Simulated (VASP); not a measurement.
# Re (P6_3/mmc) in VASP: further runs, part 3 of 3

VASP 6.6.1. Earlier steps stand in the parts before.

## (6) Relaxation of cell and atoms, PBE, target pressure 10 GPa, at which the enthalpy is minimised

This run uses another cell than the first one, of 14.56 Å³/atom.

INCAR reads:

```
SYSTEM = Re
ALGO     = Normal         ! electronic algorithm
EDIFF    = 1E-7           ! SCF threshold, eV
EDIFFG   = -0.008         ! ionic threshold
ENCUT    = 600            ! plane-wave cutoff, eV
GGA      = PE             ! functional
GGA_COMPAT= .False.      
IBRION   = 2              ! ionic algorithm
ISIF     = 3              ! what is computed and relaxed
ISMEAR   = 0              ! smearing method
LASPH    = .True.         ! aspherical terms in the spheres
LCHARG   = .False.        ! write CHGCAR
LREAL    = .False.        ! projectors in reciprocal space
LWAVE    = .False.        ! write WAVECAR
NELM     = 120            ! most SCF steps
NELMIN   = 4            
NSW      = 70             ! ionic steps
PREC     = Accurate       ! precision mode
PSTRESS  = 100.0        
SIGMA    = 0.1            ! smearing width, eV
```

KPOINTS reads:

```
k-points
0
Gamma
  18 18 6
  0 0 0
```

POSCAR reads:

```
Re
1.0
    2.7526631339      0.0000000000      0.0000000000
   -1.3763315669      2.3838762021      0.0000000000
    0.0000000000      0.0000000000      8.8731005709
Re
4
Direct
    0.0000000000      0.0000000000      0.0000000000
    0.3333333333      0.6666666667      0.2500000000
    0.0000000000      0.0000000000      0.5000000000
    0.6666666667      0.3333333333      0.7500000000
```

Potentials or basis: VASP PAW PBE potentials, release 64 (Re).

Launch:

```sh
> cat potpaw_PBE.64/Re/POTCAR > POTCAR
> mpirun -np 1 vasp_std > vasp.out
```

OUTCAR:

```text
SYSTEM = Re
   EDIFF = 1E-7
   EDIFFG = -0.008
   ENCUT = 600
   GGA = PE
   IBRION = 2
   ISIF = 3
   ISMEAR = 0
   LASPH = .True.
   LREAL = .False.
   NELM = 120
   NELMIN = 4
   NSW = 70
   PREC = Accurate
   PSTRESS = 100.0

 ion  position               nearest neighbor table
   1  0.000  0.000  0.000-   2 2.73   4 2.73   4 2.73   2 2.73   4 2.73   2 2.73
   2  0.333  0.667  0.250-   1 2.73   3 2.73   1 2.73   3 2.73   1 2.73   3 2.73
   3  0.000  0.000  0.500-   2 2.73   4 2.73   4 2.73   2 2.73   4 2.73   2 2.73
   4  0.667  0.333  0.750-   1 2.73   3 2.73   1 2.73   3 2.73   1 2.73   3 2.73

  LATTYP: Found a hexagonal cell.
 ALAT       =     2.7526631339
 C/A-ratio  =     3.2234603870

  Lattice vectors:

 A1 = (   2.7526631339,   0.0000000000,   0.0000000000)
 A2 = (  -1.3763315669,   2.3838762021,   0.0000000000)
 A3 = (   0.0000000000,   0.0000000000,   8.8731005709)

Analysis of symmetry for initial positions (statically):
=====================================================================
 Subroutine PRICEL returns:
 Original cell was already a primitive cell.

 Routine SETGRP: Setting up the symmetry group for a
 hexagonal supercell.

 Subroutine GETGRP returns: Found 24 space group operations
 (whereof 12 operations were pure point group operations)
 out of a pool of 24 trial point group operations.

The static configuration has the point symmetry D_3d.
 The point group associated with its full space group is D_6h.

Analysis of symmetry for dynamics (positions and initial velocities):
=====================================================================
 Subroutine PRICEL returns:
 Original cell was already a primitive cell.

 Routine SETGRP: Setting up the symmetry group for a
 hexagonal supercell.

 Subroutine GETGRP returns: Found 24 space group operations
 (whereof 12 operations were pure point group operations)
 out of a pool of 24 trial point group operations.

The dynamic configuration has the point symmetry D_3d.
[... 131 lines left out ...]
   AEXX    =    0.0000 exact exchange contribution
   IVDW    =     0    specifies the selected vdW correction
   LEPSILON=     F    determine dielectric tensor
   LRPA    =     F    only Hartree local field effects (RPA)
 conjugate gradient relaxation of ions
 non-spin polarized calculation
 Gauss-broadening in eV      SIGMA  =   0.10
  energy-cutoff  :      600.00
  volume of cell :       58.23
 maximum number of plane-waves:      2004
 NGX is ok and might be reduce to    24

--------------------------------------- Ionic step        1  -------------------------------------------

 number of electron      28.0000000 magnetization

 Free energy of the ion-electron system (eV)
  ---------------------------------------------------
  ext. energy  EPLUGINS =         0.00000000
  ---------------------------------------------------
  free energy    TOTEN  =       -49.67280625 eV

  energy without entropy =      -49.66076832  energy(sigma->0) =      -49.66678729

------------------------ aborting loop because EDIFF is reached ----------------------------------------

  FORCE on cell =-STRESS in cart. coord.  units (eV):
  Direction    XX          YY          ZZ          XY          YZ          ZX
  --------------------------------------------------------------------------------------
  -------------------------------------------------------------------------------------
  Total        3.5966793      3.5966793      3.5852986      0.0000000      0.0000000      0.0000000
  in kB       98.9692168     98.9692168     98.6560540      0.0000000      0.0000000      0.0000000
  external PRESSURE =      -1.1351708 kB  Pullay stress =     100.0000000 kB
[... 67 lines left out ...]
--------------------------------------- Ionic step        3  -------------------------------------------

 number of electron      28.0000000 magnetization

 Free energy of the ion-electron system (eV)
  ---------------------------------------------------
  ext. energy  EPLUGINS =         0.00000000
  ---------------------------------------------------
  free energy    TOTEN  =       -49.67164892 eV

  energy without entropy =      -49.65961692  energy(sigma->0) =      -49.66563292

 E-fermi :   8.1315     XC(G=0): -13.7912

 val. band max:        8.1279293102   @ k =   0.2778   0.0556   0.0000
 cond. band min:       8.1319221328   @ k =   0.4444   0.0556   0.0000
 fundamental gap:      0.0039928227
 Fermi energy:         8.1314587870

 k-point     1 :       0.0000    0.0000    0.0000
  band No.  band energies     occupation
      1      -1.9200      2.00000
      2       0.4227      2.00000
      3       0.4939      2.00000
      4       1.3368      2.00000
      5       5.5476      2.00000
      6       5.6478      2.00000
[... 481 lines left out ...]
      5       3.7067      2.00000
      6       3.8637      2.00000
[... 10 lines left out ...]
     17      11.4641      0.00000
     18      11.6431      0.00000

 [... further k-points ...]

------------------------ aborting loop because EDIFF is reached ----------------------------------------

  FORCE on cell =-STRESS in cart. coord.  units (eV):
  Direction    XX          YY          ZZ          XY          YZ          ZX
  --------------------------------------------------------------------------------------
  -------------------------------------------------------------------------------------
  Total        3.6428769      3.6428769      3.6380007      0.0000000      0.0000000      0.0000000
  in kB      100.2725854    100.2725854    100.1383633      0.0000000      0.0000000      0.0000000
  external PRESSURE =       0.2278447 kB  Pullay stress =     100.0000000 kB
[... 23 lines left out ...]
  energy  without entropy=      -49.6596169245  energy(sigma->0) =      -49.66563292

  enthalpy is  TOTEN    =       -46.0386749425 eV   P V=        3.6329739824

 reached required accuracy - stopping structural energy minimisation
```

OSZICAR:

```text
N       E                     dE             d eps       ncg     rms          rms(c)
DAV:   1     0.219438398027E+03    0.21944E+03   -0.13109E+04  9762   0.210E+03
DAV:   2    -0.138718154808E+02   -0.23331E+03   -0.21809E+03 10114   0.845E+02
DAV:   3    -0.457042329402E+02   -0.31832E+02   -0.28760E+02  9562   0.460E+02
[... 31 lines left out ...]
DAV:   3    -0.496716504872E+02    0.23589E-04   -0.36202E-05  8238   0.199E-01    0.128E-02
DAV:   4    -0.496716493937E+02    0.10935E-05   -0.24941E-06  8362   0.316E-02    0.741E-03
DAV:   5    -0.496716491494E+02    0.24420E-06   -0.27759E-07  4454   0.126E-02    0.411E-03
DAV:   6    -0.496716489697E+02    0.17979E-06   -0.15638E-07  4132   0.870E-03    0.252E-03
DAV:   7    -0.496716489249E+02    0.44723E-07   -0.11772E-07  3742   0.103E-02
   3 F= -.46038675E+02 E0= -.46032659E+02  d E =-.812432E-05
```

CONTCAR:

```text
Re
   1.00000000000000
     2.7523959092219492    0.0000000000005381    0.0000000000000000
    -1.3761979545605134    2.3836447787415365   -0.0000000000000000
     0.0000000000000000    0.0000000000000000    8.8719774839129624
  Re
     4
Direct
     0.0000000000000000    0.0000000000000000    0.0000000000000000
     0.3333333332999970    0.6666666667000030    0.2500000000000000
     0.0000000000000000    0.0000000000000000    0.5000000000000000
     0.6666666667000030    0.3333333332999970    0.7500000000000000

  0.00000000E+00  0.00000000E+00  0.00000000E+00
  0.00000000E+00  0.00000000E+00  0.00000000E+00
  0.00000000E+00  0.00000000E+00  0.00000000E+00
  0.00000000E+00  0.00000000E+00  0.00000000E+00
```

It took 9 min on 1 thread of Intel Xeon 6975P-C (Granite Rapids), shared host; peak memory 0.32 GiB.

What came out:

```yaml
Free_energy: -49.6716 eV
Relaxed_volume: 14.55 Å³/atom
Relaxed_cell: a = 2.752 Å, b = 2.752 Å, c = 8.872 Å, α = 90.00°, β = 90.00°, γ = 120.00°
Space_group_after_relaxing_to_0.1_Å: P6_3/mmc (No. 194)
Energy_change_on_relaxing_the_run_minimises_the_enthalpy: +0.3 meV/atom
Ionic_steps: 3
Pressure_after_relaxing: 10.0 GPa
```

The path:
| step | energy change (eV) | largest force (eV/Å) | pressure (GPa) | volume (Å³) |
| --- | --- | --- | --- | --- |
| 1 | 0.0000 | 0.0000 | 9.89 | 58.23 |
| 2 | 0.0055 | 0.0000 | 10.50 | 58.14 |
| 3 | 0.0012 | 0.0000 | 10.02 | 58.21 |

Final structure:
```
Re
1.0
     2.75240    0.00000    0.00000
    -1.37620    2.38364    0.00000
     0.00000    0.00000    8.87198
Re
4
Direct
  0.00000 0.00000 0.00000
  0.33333 0.66667 0.25000
  0.00000 0.00000 0.50000
  0.66667 0.33333 0.75000
```

Caveat: the cell is relaxed towards a set pressure, so the run minimises the enthalpy, not the energy; the highest band is partly filled, so the run has too few bands; spin-orbit coupling is left out, which moves the levels of the heavy elements.

## (7) The runs side by side

```csv
cell,smearing,pressure (GPa)
"relaxed from a = 2.777, b = 2.777, c = 8.951 Å, angles 90.0, 90.0, 120.0°, 4 atoms",fermi-dirac 0.15 eV,0.0
"relaxed to 5 GPa from a = 2.778, b = 2.778, c = 8.950 Å, angles 90.0, 90.0, 120.0°, 4 atoms",fermi-dirac 0.15 eV,5.0
"relaxed to 40 GPa from a = 2.693, b = 2.693, c = 8.682 Å, angles 90.0, 90.0, 120.0°, 4 atoms",gaussian 0.1 eV,40.0
"relaxed to 20 GPa from a = 2.731, b = 2.731, c = 8.804 Å, angles 90.0, 90.0, 120.0°, 4 atoms",gaussian 0.1 eV,20.0
"relaxed to 10 GPa from a = 2.753, b = 2.753, c = 8.873 Å, angles 90.0, 90.0, 120.0°, 4 atoms",gaussian 0.1 eV,10.0
```

Alike in all rows: task relaxation of cell and atoms; level PBE; potentials or basis VASP PAW PBE potentials, release 64 (Re); no spin polarisation; k mesh 18 × 18 × 6; cutoff (eV) 600.

Caveats: spin-orbit coupling is left out, which moves the levels of the heavy elements; the cell is relaxed towards a set pressure, so the run minimises the enthalpy, not the energy (at least some runs); the highest band is partly filled, so the run has too few bands (at least some runs); the bands computed are all filled at some k points, so no gap is given (at least some runs).

Absolute energies hang on the potentials; compare differences alone.
